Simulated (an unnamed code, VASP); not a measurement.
**KBr: VASP beside the unnamed code**

Contents of POSCAR:

```
KBr
1.0
    0.0000000000      3.3000000000      3.3000000000
    3.3000000000      0.0000000000      3.3000000000
    3.3000000000      3.3000000000      0.0000000000
Br K
1 1
Direct
    0.5000000000      0.5000000000      0.5000000000
    0.0000000000      0.0000000000      0.0000000000
```

INCAR.step1

```
ALGO     = Normal         # electronic algorithm
EDIFF    = 1E-5           # SCF threshold, eV
ENCUT    = 520            # plane-wave cutoff, eV
GGA      = PE             # functional
ISIF     = 2              # what is computed and relaxed
ISMEAR   = -1             # smearing method
LASPH    = T              # aspherical terms in the spheres
LCHARG   = F              # write CHGCAR
LREAL    = F              # projectors in reciprocal space
LWAVE    = T              # write WAVECAR
NBANDS   = 15             # bands
NELM     = 60             # most SCF steps
PREC     = Accurate       # precision mode
SIGMA    = 0.05           # smearing width, eV
```

The input INCAR.step2:

```
AEXX     = 0.15           # exact-exchange fraction
ALGO     = Normal         # electronic algorithm
EDIFF    = 1E-6           # SCF threshold, eV
ENCUT    = 520            # plane-wave cutoff, eV
GGA      = PE             # functional
ISIF     = 2              # what is computed and relaxed
ISMEAR   = -1             # smearing method
ISTART   = 1            
LASPH    = T              # aspherical terms in the spheres
LCHARG   = F              # write CHGCAR
LHFCALC  = T              # exact exchange
LREAL    = F              # projectors in reciprocal space
LWAVE    = F              # write WAVECAR
NBANDS   = 15             # bands
NELM     = 60             # most SCF steps
PREC     = Accurate       # precision mode
PRECFOCK = Normal       
SIGMA    = 0.05           # smearing width, eV
```

The input KPOINTS:

```
k-points
0
Gamma
  4 4 4
```

input.yaml

```yaml
crystal:
  lattice:
    - [0.0, 3.3, 3.3]
    - [3.3, 0.0, 3.3]
    - [3.3, 3.3, 0.0]
  atoms:
    - { symbol: Br, position: [0.5, 0.5, 0.5] }
    - { symbol: K, position: [0.0, 0.0, 0.0] }
hamiltonian:
  xc: { exchange: pbe, correlation: pbe, exx: { coeff: 0.15 } }
  pseudopotentials: { kind: paw }
kpoints:
  mp_grid: { grid: [4, 4, 4] }
scf:
  occupations: { method: fermi_dirac, width: 0.05 }
output:
  forces: true
  stress: true
  eigenvalues: true
  write_density: true
  write_potential: true
  elf: true
  volumetric_format: npy
```

Alike in both runs: task single point; functional PBE-based global hybrid with a share of 0.15 of exact exchange; k mesh 4 × 4 × 4; occupations fermi-dirac, width 0.05 eV; no spin polarisation.

|  | VASP | unnamed code |
| --- | --- | --- |
| version | VASP 6.6.1 | unnamed code |
| potentials or method | VASP PAW PBE potentials, release 64 (Br, K_sv) | unnamed-code PAW |
| plane-wave cutoff (eV) | 520 | 420 |
| valence electrons in the cell | 16 | 16 |

```csv
,VASP,unnamed code,unnamed code less VASP
gap on the k mesh at the Fermi level (eV),5.56,5.56,-0.008
least direct gap on the mesh (eV),5.56,5.56,-0.008
pressure (GPa),0.6,0.6,-0.01
```

VASP's potentials were made for PBE, not for PBE-based global hybrid. The functional is the same, so the differences come from potentials, cutoffs and numerics.

Time and hardware:

|  | VASP | unnamed code |
| --- | --- | --- |
| wall time | not given | 12 s |
| run on | 1 core | 1 thread |
| processor | AMD EPYC 9R45 (Zen 5) | Intel Xeon at 2.3 GHz |
| launch command | `mpirun -np 1 vasp_std > vasp.out` | `dft run input.yaml --threads 1 --pin off --max-ram 3584MiB --backend cpu --events-out ev --progress --plain --runs-dir out` |

Each run was timed once on a host shared with other jobs, which can slow it. A time includes anything else that the run computed. The unnamed code was a development build.
